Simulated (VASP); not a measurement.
# AlAs (F-43m) in VASP: single point with r2SCAN

Aim: the single point of AlAs with r2SCAN.

All numbers are computed with VASP 6.6.1; they aren't measurements. Logs are shortened: lines on timing, memory, paths and dates and some standing lists are left out, and cuts for length are marked.

**1. The cell of the first run**

It takes space group F-43m (No. 216, cubic). Conventional cell: a = 5.675 Å, b = 5.675 Å, c = 5.675 Å, α = 90.00°, β = 90.00°, γ = 90.00°. Within 3.2 Å of Al (site symmetry -43m) lie 4 As at 2.46 Å. Within 3.2 Å of As (site symmetry -43m) lie 4 Al at 2.46 Å.

**2. Single point, r2SCAN**

File POSCAR:

```
AlAs
1.0
    0.0000000000      2.8373087723      2.8373087723
    2.8373087723      0.0000000000      2.8373087723
    2.8373087723      2.8373087723      0.0000000000
Al As
1 1
Direct
    0.0000000000      0.0000000000      0.0000000000
    0.2500000000      0.2500000000      0.2500000000
```

File INCAR.step1:

```
SYSTEM = AlAs
ALGO = Normal
EDIFF = 1E-5
ENCUT = 550
GGA = PE
GGA_COMPAT = .False.
ISMEAR = 0
LASPH = .True.
LCHARG = .False.
LREAL = .False.
LWAVE = .True.
NBANDS = 11
NELM = 120
PREC = Accurate
SIGMA = 0.02
```

File INCAR.step2:

```
SYSTEM = AlAs
ALGO = Normal
EDIFF = 1E-6
ENCUT = 550
GGA_COMPAT = .False.
ISIF = 2
ISMEAR = 0
ISTART = 1
LASPH = .True.
LCHARG = .True.
LELF = .True.
LMIXTAU = .True.
LREAL = .False.
LVHAR = .True.
LWAVE = .False.
METAGGA = R2SCAN
NBANDS = 11
NELM = 120
PREC = Accurate
SIGMA = 0.02
```

File KPOINTS:

```
k-points
0
Gamma
  8 8 8
  0 0 0
```

Potentials or basis: VASP PAW PBE potentials, release 64 (Al, As).

The run is started by

```
$ cat potpaw_PBE.64/Al/POTCAR potpaw_PBE.64/As/POTCAR > POTCAR
$ cp INCAR.step1 INCAR
$ mpirun -np 1 vasp_std > vasp.out
$ cp INCAR.step2 INCAR
$ mpirun -np 1 vasp_std > vasp.out
```

OUTCAR:

```text
SYSTEM = AlAs
   EDIFF = 1E-6
   ENCUT = 550
   ISIF = 2
   ISMEAR = 0
   ISTART = 1
   LASPH = .True.
   LREAL = .False.
   METAGGA = R2SCAN
   NELM = 120
   PREC = Accurate

 ion  position               nearest neighbor table
   1  0.000  0.000  0.000-   2 2.46   2 2.46   2 2.46   2 2.46
   2  0.250  0.250  0.250-   1 2.46   1 2.46   1 2.46   1 2.46

  LATTYP: Found a face centered cubic cell.
 ALAT       =     5.6746175446

  Lattice vectors:

 A1 = (   0.0000000000,   2.8373087723,   2.8373087723)
 A2 = (   2.8373087723,   0.0000000000,   2.8373087723)
 A3 = (   2.8373087723,   2.8373087723,   0.0000000000)

Analysis of symmetry for initial positions (statically):
=====================================================================
 Subroutine PRICEL returns:
 Original cell was already a primitive cell.

 Routine SETGRP: Setting up the symmetry group for a
 face centered cubic supercell.

 Subroutine GETGRP returns: Found 24 space group operations
 (whereof 24 operations were pure point group operations)
 out of a pool of 48 trial point group operations.

The static configuration has the point symmetry T_d .

Analysis of symmetry for dynamics (positions and initial velocities):
=====================================================================
 Subroutine PRICEL returns:
 Original cell was already a primitive cell.

 Routine SETGRP: Setting up the symmetry group for a
 face centered cubic supercell.

 Subroutine GETGRP returns: Found 24 space group operations
 (whereof 24 operations were pure point group operations)
 out of a pool of 48 trial point group operations.

The dynamic configuration has the point symmetry T_d .

 Subroutine INISYM returns: Found 24 space group operations
 (whereof 24 operations are pure point group operations),
 and found     1 'primitive' translations

----------------------------------------------------------------------------------------

                                     Primitive cell

  volume of cell :      45.6825

  direct lattice vectors                    reciprocal lattice vectors
     0.000000000  2.837308772  2.837308772    -0.176223330  0.176223330  0.176223330
     2.837308772  0.000000000  2.837308772     0.176223330 -0.176223330  0.176223330
     2.837308772  2.837308772  0.000000000     0.176223330  0.176223330 -0.176223330

  length of vectors
     4.012560546  4.012560546  4.012560546     0.305227761  0.305227761  0.305227761

  position of ions in fractional coordinates (direct lattice)
     0.000000000  0.000000000  0.000000000
     0.250000000  0.250000000  0.250000000

  ion indices of the primitive-cell ions
   primitive index   ion index
                 1           1
                 2           2

----------------------------------------------------------------------------------------

 KPOINTS: k-points

Automatic generation of k-mesh.
 Grid dimensions read from file:
 generate k-points for:    8    8    8

 Generating k-lattice:

  Cartesian coordinates                     Fractional coordinates (reciprocal lattice)
    -0.022027916  0.022027916  0.022027916     0.125000000  0.000000000  0.000000000
     0.022027916 -0.022027916  0.022027916     0.000000000  0.125000000  0.000000000
     0.022027916  0.022027916 -0.022027916     0.000000000  0.000000000  0.125000000

  Length of vectors
     0.038153470  0.038153470  0.038153470

  Shift w.r.t. Gamma in fractional coordinates (k-lattice)
     0.000000000  0.000000000  0.000000000

 Subroutine IBZKPT returns following result:
 ===========================================

 Found     29 irreducible k-points:

 Following reciprocal coordinates:
            Coordinates               Weight
  0.000000  0.000000  0.000000      1.000000
  0.125000  0.000000  0.000000      8.000000
  0.250000  0.000000  0.000000      8.000000
  0.375000  0.000000  0.000000      8.000000
  0.500000  0.000000  0.000000      4.000000
  0.125000  0.125000  0.000000      6.000000
[... 16 lines left out ...]
  0.500000  0.250000  0.125000     48.000000
 -0.375000  0.250000  0.125000     24.000000
 [... further k-points ...]
   k-points           NKPTS =     29   k-points in BZ     NKDIM =     29   number of bands    NBANDS=     11
   number of dos      NEDOS =    301   number of ions     NIONS =      2
   total plane-waves  NPLWV =  32768
   dimension x,y,z NGX =    32 NGY =   32 NGZ =   32
   dimension x,y,z NGXF=    64 NGYF=   64 NGZF=   64
   ions per type =               1   1
   NGX,Y,Z   is equivalent  to a cutoff of  13.26, 13.26, 13.26 a.u.
   NGXF,Y,Z  is equivalent  to a cutoff of  26.52, 26.52, 26.52 a.u.
 SYSTEM =  AlAs
   PREC   = accura    normal or accurate (medium, high low for compatibility)
   ISTART =      1    job   : 0-new  1-cont  2-samecut
   ICHARG =      0    charge: 1-file 2-atom 10-const
   ISPIN  =      1    spin polarized calculation?
   LNONCOLLINEAR =      F non collinear calculations
   LSORBIT =      F    spin-orbit coupling
   LASPH  =      T    aspherical Exc in radial PAW
   ENCUT  =  550.0 eV  40.42 Ry    6.36 a.u.   7.67  7.67  7.67*2*pi/ulx,y,z
   NELM   =    120;   NELMIN=  2; NELMDL=  0     # of ELM steps
   EDIFF  = 0.1E-05   stopping-criterion for ELM
   LREAL  =      F    real-space projection
   EDIFFG = 0.1E-04   stopping-criterion for IOM
   NSW    =      0    number of steps for IOM
   IBRION =     -1    ionic relax: 0-MD 1-quasi-New 2-CG
   NFREE  =      0    steps in history (QN), initial steepest desc. (CG)
   ISIF   =      2    stress and relaxation
   ISYM   =      2    0-nonsym 1-usesym 2-fastsym
   POTIM  = 0.5000    time-step for ionic-motion
   TEBEG  =    0.0;   TEEND  =   0.0 temperature during run
   PSTRESS=    0.0 pullay stress
   NELECT =       8.0000    total number of electrons
   NUPDOWN=      -1.0000    fix difference up-down
   EMIN   =  10.00;   EMAX   =-10.00  energy-range for DOS
   EFERMI =   0.00;   METHOD = LEGACY
   ISMEAR =     0;   SIGMA  =   0.02  broadening in eV -4-tet -1-fermi 0-gaus
   EFERMI_NEDOS =   21; number of points for ismear=-14 and -15
   IALGO  =     38    algorithm
   IMIX   =      4    mixing-type and parameters
     AMIX     =   0.40;   BMIX     =  1.00
     AMIX_MAG =   1.60;   BMIX_MAG =  1.00
  volume/ion in A,a.u.               =      22.84       154.14
  Fermi-wavevector in a.u.,A,eV,Ry     =   0.915914  1.730827 11.413917  0.838899
  Thomas-Fermi vector in A             =   2.040710
   LORBIT       =      0    0 simple, 1 ext, 2 COOP (PROOUT), +10 PAW based schemes
   METAGGA = R2SCAN    functional components
   LHFCALC =     F    Hartree Fock is set to
   AEXX    =    0.0000 exact exchange contribution
   IVDW    =     0    specifies the selected vdW correction
   LEPSILON=     F    determine dielectric tensor
   LRPA    =     F    only Hartree local field effects (RPA)
 non-spin polarized calculation
 Gauss-broadening in eV      SIGMA  =   0.02
  energy-cutoff  :      550.00
  volume of cell :       45.68
 maximum number of plane-waves:      1363
   NGX = 15   NGY = 15   NGZ = 15

 number of electron       8.0000001 magnetization

 Free energy of the ion-electron system (eV)
  ---------------------------------------------------
  ext. energy  EPLUGINS =         0.00000000
  ---------------------------------------------------
  free energy    TOTEN  =       -22.69542885 eV

  energy without entropy =      -22.69542885  energy(sigma->0) =      -22.69542885

 E-fermi :   3.7291     XC(G=0):  -9.4201

 val. band max:        3.6032895169   @ k =   0.0000   0.0000   0.0000
 cond. band min:       5.4062521093   @ k =   0.5000   0.5000   0.0000
 fundamental gap:      1.8029625924
 Fermi energy:         3.7290742680

 k-point     1 :       0.0000    0.0000    0.0000
  band No.  band energies     occupation
      1      -8.6744      2.00000
      2       3.6033      2.00000
      3       3.6033      2.00000
      4       3.6033      2.00000
      5       6.2481      0.00000
      6       8.3004      0.00000
      7       8.3004      0.00000
      8       8.3004      0.00000
      9      13.1099      0.00000
     10      13.1099      0.00000
     11      13.3045      0.00000

 k-point     2 :       0.1250    0.0000    0.0000
  band No.  band energies     occupation
      1      -8.5156      2.00000
      2       2.2170      2.00000
      3       3.4404      2.00000
      4       3.4404      2.00000
      5       6.9242      0.00000
      6       8.5922      0.00000
      7       8.5922      0.00000
      8       8.7581      0.00000
      9      12.5257      0.00000
     10      12.5257      0.00000
     11      14.0185      0.00000

 k-point     3 :       0.2500    0.0000    0.0000
  band No.  band energies     occupation
      1      -8.0755      2.00000
      2       0.2037      2.00000
      3       3.1155      2.00000
      4       3.1155      2.00000
      5       6.7094      0.00000
      6       8.9457      0.00000
      7       8.9457      0.00000
      8      10.6268      0.00000
      9      12.4442      0.00000
     10      12.4442      0.00000
     11      13.7522      0.00000

 k-point     4 :       0.3750    0.0000    0.0000
  band No.  band energies     occupation
      1      -7.5077      2.00000
      2      -1.4015      2.00000
      3       2.8534      2.00000
      4       2.8534      2.00000
      5       6.3561      0.00000
      6       8.8238      0.00000
      7       8.8238      0.00000
      8      11.9410      0.00000
      9      13.8192      0.00000
     10      13.8192      0.00000
     11      14.1159      0.00000
[... 239 lines left out ...]
 k-point    22 :       0.3750    0.2500    0.1250
  band No.  band energies     occupation
      1      -7.7073      2.00000
      2      -0.1799      2.00000
      3       1.6305      2.00000
      4       2.6163      2.00000
      5       7.6099      0.00000
      6       8.3785      0.00000
      7       9.3634      0.00000
      8      10.6457      0.00000
      9      12.3594      0.00000
     10      14.7388      0.00000
     11      16.4598      0.00000

 k-point    23 :       0.5000    0.2500    0.1250
  band No.  band energies     occupation
      1      -7.1963      2.00000
      2      -1.2361      2.00000
      3       1.0400      2.00000
      4       2.2264      2.00000
      5       7.7091      0.00000
      6       8.5302      0.00000
      7       9.8876      0.00000
      8      10.9952      0.00000
      9      13.5849      0.00000
     10      14.8969      0.00000
     11      16.5676      0.00000

 k-point    24 :      -0.3750    0.2500    0.1250
  band No.  band energies     occupation
      1      -6.9331      2.00000
      2      -1.7358      2.00000
      3       0.8897      2.00000
      4       2.0377      2.00000
      5       7.7009      0.00000
      6       8.2989      0.00000
      7      10.8032      0.00000
      8      11.7921      0.00000
      9      12.6050      0.00000
     10      15.3480      0.00000
     11      16.7172      0.00000

 [... further k-points ...]

------------------------ aborting loop because EDIFF is reached ----------------------------------------

  FORCE on cell =-STRESS in cart. coord.  units (eV):
  Direction    XX          YY          ZZ          XY          YZ          ZX
  --------------------------------------------------------------------------------------
  -------------------------------------------------------------------------------------
  Total        0.0260806      0.0260806      0.0260806      0.0000000      0.0000000     -0.0000000
  in kB        0.9146990      0.9146990      0.9146990      0.0000000      0.0000000     -0.0000000
  external PRESSURE =       0.9146990 kB  Pullay stress =       0.0000000 kB

 VOLUME and BASIS-vectors are now :
 -----------------------------------------------------------------------------
  energy-cutoff  :      550.00
  volume of cell :       45.68
      direct lattice vectors                 reciprocal lattice vectors
     0.000000000  2.837308772  2.837308772    -0.176223330  0.176223330  0.176223330
     2.837308772  0.000000000  2.837308772     0.176223330 -0.176223330  0.176223330
     2.837308772  2.837308772  0.000000000     0.176223330  0.176223330 -0.176223330

 POSITION                                       TOTAL-FORCE (eV/Angst)
 -----------------------------------------------------------------------------------
      0.00000      0.00000      0.00000        -0.000000     -0.000000     -0.000000
      1.41865      1.41865      1.41865         0.000000      0.000000      0.000000
 -----------------------------------------------------------------------------------
    total drift:                                0.000000      0.000000      0.000000

  FREE ENERGIE OF THE ION-ELECTRON SYSTEM (eV)
  ---------------------------------------------------
  free  energy   TOTEN  =       -22.6954288457 eV

  energy  without entropy=      -22.6954288457  energy(sigma->0) =      -22.69542885
```

Wall time 79 s (1 thread of AMD EPYC 7R43 (Zen 3), shared host); peak memory 0.15 GiB.

What came out:

* Free energy: -22.6954 eV
* Pressure: 0.1 GPa
* Band gap on the k mesh: 1.80 eV (least direct gap 2.64 eV)

Levels at points of the mesh, in eV from the valence-band top:
```tsv
k point	band 1	band 2	band 3	band 4	band 5	band 6	band 7	band 8	band 9
(0.00, 0.00, 0.00)	-12.28	0.00	0.00	0.00	2.64	4.70	4.70	4.70	9.51
(0.50, 0.00, 0.00)	-10.81	-5.66	-0.85	-0.85	2.62	5.10	5.10	8.38	12.01
(0.50, 0.50, 0.00)	-10.24	-5.51	-2.23	-2.23	1.80	2.68	11.12	11.12	12.62
```

Caveat: the PAW data sets were made with another functional, which shifts forces and pressure a little. A k mesh can miss the band edges.
